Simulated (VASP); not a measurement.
# MoSe2 (P-3m1) in VASP: phonons with PBE+D3(BJ)

Aim: the phonons of MoSe2 with PBE+D3(BJ).

Program: VASP 6.6.1. These are calculated values, not measurements. Logs are shortened: lines on timing, memory, paths and dates and some standing lists are left out, and cuts for length are marked.

### 1 The cell of the first run

The typed cell holds 6 atoms: a = 3.277 Å, b = 3.277 Å, c = 12.734 Å, α = 90.00°, β = 90.00°, γ = 120.00°.

### 2 Phonons, PBE+D3(BJ)

INCAR

```
SYSTEM = MoSe2
  PREC = Accurate
  ENCUT = 500
  EDIFF = 1E-8
  ISMEAR = 0
  SIGMA = 0.05
  LREAL = .FALSE.
  LASPH = .TRUE.
  NELM = 120
  ALGO = Normal
  ISIF = 2
  LWAVE = .FALSE.
  LCHARG = .FALSE.
  GGA = PE
  IVDW = 12
  NBANDS = 35
  IBRION = 6
  NFREE = 2
  POTIM = 0.015
  NSW = 1
  GGA_COMPAT = .FALSE.
  KPAR = 4
```

KPOINTS

```
regular mesh
0
G
  12 12 2
  0 0 0
```

POSCAR

```
MoSe2
1.0
    3.2770014000      0.0000000000      0.0000000000
   -1.6385007000      2.8379664606      0.0000000000
    0.0000000000      0.0000000000     12.7339019630
Mo Se
2 4
Direct
    0.6666666667      0.3333333333      0.2500372131
    0.3333333333      0.6666666667      0.7499627869
    0.3333333333      0.6666666667      0.3815038453
    0.6666666667      0.3333333333      0.8814286561
    0.3333333333      0.6666666667      0.1185713439
    0.6666666667      0.3333333333      0.6184961547
```

Potentials or basis: VASP PAW PBE potentials, release 64 (Mo_sv, Se).

On the command line:

```
$ cat potpaw_PBE.64/Mo_sv/POTCAR potpaw_PBE.64/Se/POTCAR > POTCAR
$ mpirun -np 4 vasp_std > vasp.out
```

OUTCAR:

```text
SYSTEM = MoSe2
   PREC = Accurate
   ENCUT = 500
   EDIFF = 1E-8
   ISMEAR = 0
   LREAL = .FALSE.
   LASPH = .TRUE.
   NELM = 120
   ISIF = 2
   GGA = PE
   IVDW = 12
   IBRION = 6
   NFREE = 2
   POTIM = 0.015
   NSW = 1
 IVDW          = 12

 ion  position               nearest neighbor table
   1  0.667  0.333  0.250-   5 2.53   5 2.53   5 2.53   3 2.53   3 2.53   3 2.53
   2  0.333  0.667  0.750-   4 2.53   4 2.53   4 2.53   6 2.53   6 2.53   6 2.53
   3  0.333  0.667  0.382-   1 2.53   1 2.53   1 2.53
   4  0.667  0.333  0.881-   2 2.53   2 2.53   2 2.53
   5  0.333  0.667  0.119-   1 2.53   1 2.53   1 2.53
   6  0.667  0.333  0.618-   2 2.53   2 2.53   2 2.53

  LATTYP: Found a hexagonal cell.
 ALAT       =     3.2770014000
 C/A-ratio  =     3.8858396469

  Lattice vectors:

 A1 = (   3.2770014000,   0.0000000000,   0.0000000000)
 A2 = (  -1.6385007000,   2.8379664606,   0.0000000000)
 A3 = (   0.0000000000,   0.0000000000,  12.7339019630)

Analysis of symmetry for initial positions (statically):
=====================================================================
 Subroutine PRICEL returns:
 Original cell was already a primitive cell.

 Routine SETGRP: Setting up the symmetry group for a
 hexagonal supercell.

 Subroutine GETGRP returns: Found 12 space group operations
 (whereof 12 operations were pure point group operations)
 out of a pool of 24 trial point group operations.

The static configuration has the point symmetry D_3d.

Analysis of symmetry for dynamics (positions and initial velocities):
=====================================================================
 Subroutine PRICEL returns:
 Original cell was already a primitive cell.

 Routine SETGRP: Setting up the symmetry group for a
 hexagonal supercell.

 Subroutine GETGRP returns: Found 12 space group operations
 (whereof 12 operations were pure point group operations)
 out of a pool of 24 trial point group operations.

The dynamic configuration has the point symmetry D_3d.

 Subroutine INISYM returns: Found 12 space group operations
 (whereof 12 operations are pure point group operations),
 and found     1 'primitive' translations

[... 277 lines left out ...]
  ---------------------------------------------------
  free  energy   TOTEN  =       -42.6817003476 eV

  energy  without entropy=      -42.6817003476  energy(sigma->0) =      -42.68170035

[... ionic steps 4 to 10 ...]

--------------------------------------- Ionic step       11  -------------------------------------------

 number of electron      52.0000005 magnetization

------------------------ aborting loop because EDIFF is reached ----------------------------------------
[... 83 lines left out ...]
--------------------------------------- Ionic step       13  -------------------------------------------

 number of electron      52.0000003 magnetization

 Free energy of the ion-electron system (eV)
  ---------------------------------------------------
  ext. energy  EPLUGINS =         0.00000000
  ---------------------------------------------------
  free energy    TOTEN  =       -39.80674564 eV

  energy without entropy =      -39.80674564  energy(sigma->0) =      -39.80674564

 E-fermi :   7.1473     XC(G=0): -10.8265

 val. band max:        6.7342280373   @ k =   0.0000   0.0000   0.0000
 cond. band min:       7.5066405812   @ k =   0.1667   0.1667   0.0000
 fundamental gap:      0.7724125439
 Fermi energy:         7.1473368717

 k-point     1 :       0.0000    0.0000    0.0000
  band No.  band energies     occupation
      1     -54.4772      2.00000
      2     -54.4722      2.00000
      3     -28.6506      2.00000
      4     -28.6437      2.00000
      5     -28.4535      2.00000
      6     -28.4535      2.00000
[... 901 lines left out ...]
     34      10.2657      0.00000
     35      13.0457      0.00000

 [... further k-points ...]

------------------------ aborting loop because EDIFF is reached ----------------------------------------

 Edisp (eV)   -2.87465

 E8    (eV) :    -1.2402
[... 29 lines left out ...]
  FREE ENERGIE OF THE ION-ELECTRON SYSTEM (eV)
  ---------------------------------------------------
  free  energy   TOTEN  =       -42.6813955307 eV

  energy  without entropy=      -42.6813955307  energy(sigma->0) =      -42.68139553

 INTERNAL STRAIN TENSORS FROM DISPLACED ATOMS
 ============================================

 INTERNAL STRAIN TENSOR FOR ION    1 for displacements in x,y,z  (eV/Angst):
          X           Y           Z          XY          YZ          ZX
  --------------------------------------------------------------------------------
  x     0.00000     0.00000     0.00000     6.82903     0.00000     0.00011
  y     6.82903    -6.82903    -0.00000     0.00000     0.00011     0.00000
  z     0.00285     0.00285     0.00683     0.00000     0.00000    -0.00000

 INTERNAL STRAIN TENSOR FOR ION    6 for displacements in x,y,z  (eV/Angst):
          X           Y           Z          XY          YZ          ZX
  --------------------------------------------------------------------------------
  x     0.00000     0.00000     0.00000     3.56730     0.00000    12.70463
  y     3.56730    -3.56730     0.00000     0.00000    12.70464     0.00000
  z     9.57522     9.57522    25.72052     0.00000     0.00000     0.00000

 Eigenvectors and eigenvalues of the dynamical matrix
 ----------------------------------------------------

   1 f  =   10.527255 THz    66.144693 2PiTHz  351.151423 cm-1    43.537208 meV
             X         Y         Z           dx          dy          dz
      1.638501  0.945989  3.183949    -0.000000    0.000000    0.554538
     -0.000000  1.891978  9.549953     0.000000   -0.000000   -0.554538
     -0.000000  1.891978  4.858033     0.000000   -0.000000   -0.310238
      1.638501  0.945989 11.224026    -0.000000    0.000000    0.310227
     -0.000000  1.891978  1.509876     0.000000   -0.000000   -0.310227
      1.638501  0.945989  7.875869    -0.000000    0.000000    0.310238
[... 145 lines left out ...]
  18 f/i=    0.001352 THz     0.008495 2PiTHz    0.045097 cm-1     0.005591 meV
             X         Y         Z           dx          dy          dz
      1.638501  0.945989  3.183949    -0.089301   -0.425336   -0.000000
     -0.000000  1.891978  9.549953    -0.089301   -0.425336   -0.000000
     -0.000000  1.891978  4.858033    -0.081042   -0.385998   -0.000000
      1.638501  0.945989 11.224026    -0.081040   -0.385986   -0.000000
     -0.000000  1.891978  1.509876    -0.081040   -0.385986   -0.000000
      1.638501  0.945989  7.875869    -0.081042   -0.385998   -0.000000

 ELASTIC MODULI CONTR FROM IONIC RELAXATION (kBar)
 Direction    XX          YY          ZZ          XY          YZ          ZX
 --------------------------------------------------------------------------------
 XX        -362.6422   -207.0145   -765.1745      0.0000      0.1089     -0.0000
 YY        -207.0145   -362.6422   -765.1745     -0.0000     -0.1089     -0.0000
 ZZ        -765.1745   -765.1745  -2055.5965     -0.0000      0.0000     -0.0000
 XY           0.0000     -0.0000     -0.0000    -77.8138      0.0000      0.1088
 YZ           0.1089     -0.1089      0.0000      0.0000  -1069.9247     -0.0000
 ZX          -0.0000     -0.0000     -0.0000      0.1088     -0.0000  -1069.9231
 --------------------------------------------------------------------------------
```

stdout:

```text
POSCAR found type information on POSCAR MoSe
 POSCAR found :  2 types and       6 ions
 scaLAPACK will be used
 LDA part: xc-table for (Slater+PW92), standard interpolation
 POSCAR, INCAR and KPOINTS ok, starting setup
 FFT: planning ... GRIDC
 FFT: planning ... GRID_SOFT
 FFT: planning ... GRID
 WAVECAR not read
 entering main loop
 Found     6 degrees of freedom:
 Finite differences POTIM= 0.01500 DOF=   6
 bond charge predicted
 Finite differences progress:
 bond charge predicted
 Finite differences progress:
 bond charge predicted
 Finite differences progress:
 bond charge predicted
 Finite differences progress:
 bond charge predicted
 Finite differences progress:
 bond charge predicted
 Finite differences progress:
 bond charge predicted
 Finite differences progress:
 bond charge predicted
 Finite differences progress:
 bond charge predicted
 Finite differences progress:
 bond charge predicted
 Finite differences progress:
 bond charge predicted
 Finite differences progress:
 bond charge predicted
 Finite differences progress:
```

Wall time 12 min (4 MPI ranks of Oxide Virtual Turin-like, shared host); peak memory 0.82 GiB.

What came out:

* Highest phonon frequency at Γ, LO-TO splitting left out: 351 cm⁻¹
* Dispersion energy per atom: -0.479 eV

Phonon frequencies in cm⁻¹ (negative: imaginary):
```csv
q point,frequencies
"(0.000, 0.000, 0.000)",0 0 0 30 30 52 166 166 168 168 239 245 283 283 283 283 347 351
```
